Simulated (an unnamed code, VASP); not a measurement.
## Ga in VASP and in the unnamed code

INCAR

```
SYSTEM = Ga
PREC     = Accurate       ! precision mode
ENCUT    = 520            ! plane-wave cutoff, eV
EDIFF    = 1E-7           ! SCF threshold, eV
ISMEAR   = -1             ! smearing method
SIGMA    = 0.05           ! smearing width, eV
LREAL    = .FALSE.        ! projectors in reciprocal space
LASPH    = .TRUE.         ! aspherical terms in the spheres
NELM     = 100            ! most SCF steps
ALGO     = Fast           ! electronic algorithm
ISIF     = 2              ! what is computed and relaxed
LWAVE    = .FALSE.        ! write WAVECAR
LCHARG   = .FALSE.        ! write CHGCAR
GGA      = PS             ! functional
NBANDS   = 20             ! bands
```

File KPOINTS:

```
Automatic mesh
0
G
  8 9 7
  0 0 0
```

File POSCAR:

```
Ga
1.0
    1.4635300000     -4.0541600000      0.0000000000
    1.3024700000      3.9988400000      0.0000000000
   -0.1174474948      0.0023489499      3.3299294416
Ga
2
Direct
    0.1310000000      0.8690000000      0.7500000000
    0.8690000000      0.1310000000      0.2500000000
```

The input input.yaml:

```yaml
crystal:
  lattice:
    - [1.46353, -4.05416, 0.0]
    - [1.30247, 3.99884, 0.0]
    - [-0.1174474948, 0.0023489499, 3.3299294416]
  atoms:
    - { symbol: Ga, position: [0.131, 0.869, 0.75] }
    - { symbol: Ga, position: [0.869, 0.131, 0.25] }
hamiltonian:
  xc: pbesol
  pseudopotentials: { kind: paw }
kpoints:
  mp_grid: { grid: [8, 9, 7] }
  band_path:
    path:
      - [[0.0, 0.0, -0.5], [0.0, 0.0, 0.0], [-0.5, 0.5, 0.0]]
      - [[-0.5, 0.5, -0.5], [0.0, 0.0, 0.0], [0.5, 0.0, 0.0]]
      - [[0.5, 0.0, -0.5], [0.0, 0.0, 0.0], [0.0, 0.5, 0.0]]
      - [[0.0, 0.5, -0.5], [0.0, 0.0, 0.0]]
    npoints: 14
scf:
  occupations: { method: fermi_dirac, width: 0.05 }
  n_extra_bands: 6
output:
  forces: true
  stress: true
  eigenvalues: true
  fatbands: true
  write_density: true
  write_potential: true
  elf: true
  volumetric_format: npy
```

Alike in both runs: functional PBEsol; k mesh 8 × 9 × 7; occupations fermi-dirac, width 0.05 eV; no spin polarisation.

```csv
,VASP,unnamed code
version,VASP 6.6.1,unnamed code
potentials or method,"VASP PAW PBE potentials, release 64 (Ga_d)",unnamed-code PAW
plane-wave cutoff (eV),520,420
valence electrons in the cell,26,26
task,single point,band structure
```

The unnamed code gave:

| Item | Value |
| --- | --- |
| gap on the k mesh at the Fermi level (eV) | none |
| pressure (GPa) | -1.6 |
| traceless stress, the component that is largest in VASP (GPa) | 1.19 |
| rms of the force components (eV/Å) | 0.121 |

Question: What did VASP give for the same quantities?

Answer: gap on the k mesh at the Fermi level (eV): none; pressure (GPa): -1.5; traceless stress, the component that is largest in VASP (GPa): 1.20; rms of the force components (eV/Å): 0.122.

VASP's potentials were made for PBE, not for PBEsol. Atom by atom the forces differ by 0.000 eV/Å (rms over components). A gap of «none» marks a metal or a gap that the smearing closes. With one functional, cell and mesh, what is left measures potentials, basis and numerics.

Time and hardware:

|  | VASP | unnamed code |
| --- | --- | --- |
| wall time | not given | 5.8 s |
| run on | 1 core | 2 threads |
| processor | AMD EPYC 9R45 (Zen 5) | AMD EPYC 7R13 (Zen 3) |
| launch command | `mpirun -np 1 vasp_std > vasp.out` | `dft run input.yaml --threads 2 --pin off --max-ram 5632MiB --backend cpu --events-out ev --progress --plain --runs-dir out` |

Each time is that of a single run on a host shared with other jobs, which can slow it. A run may also have computed things that aren't shown. The unnamed code was a development build.
